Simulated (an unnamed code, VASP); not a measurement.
# One calculation of Y, two programs

```
CELL_PARAMETERS angstrom
2.04994 -3.15193 0.00000
2.04994 3.15193 0.00000
0.00000 0.00000 5.65581
ATOMIC_POSITIONS crystal
Y 0.00000 0.00000 0.00000
```

Alike in both runs: task relaxation of cell and atoms; functional PBE; k mesh 6 × 6 × 4; occupations gaussian, width 0.1 eV; no spin polarisation.

|  | VASP | unnamed code |
| --- | --- | --- |
| version | VASP 6.6.1 | unnamed code |
| potentials or method | VASP PAW PBE potentials, release 64 (Y_sv) | scalar-relativistic, plane waves, PAW |
| plane-wave cutoff (eV) | 600 | 420 |
| valence electrons in the cell | 11 | 11 |

VASP gave:

```
gap on the k mesh at the Fermi level, each at its own relaxed structure (eV)  : none
relaxed volume (Å³/atom)                                                      : 32.93
relaxed length of the cell vector where the two differ most in proportion (Å) : 3.211
```

**Question.** Which values does the unnamed code return?

**Answer.** gap on the k mesh at the Fermi level, each at its own relaxed structure (eV): none; relaxed volume (Å³/atom): 32.93; relaxed length of the cell vector where the two differ most in proportion (Å): 3.202.

A gap of «none» marks a metal or a gap that the smearing closes.

Noted on VASP's run: the volume moved by over 15 %.

How long it took:

- unnamed code: 34 s of wall time on 1 thread of an Arm Neoverse N1, started by `dft run input.yaml --threads 1 --pin off --max-ram 2560MiB --backend cpu --events-out ev --progress --plain --runs-dir out`.

Each run was timed once on a shared host, so it is rough. The unnamed code's time covers its whole relaxation, of 13 steps. The unnamed code was a development build. These times show the scale of the cost.
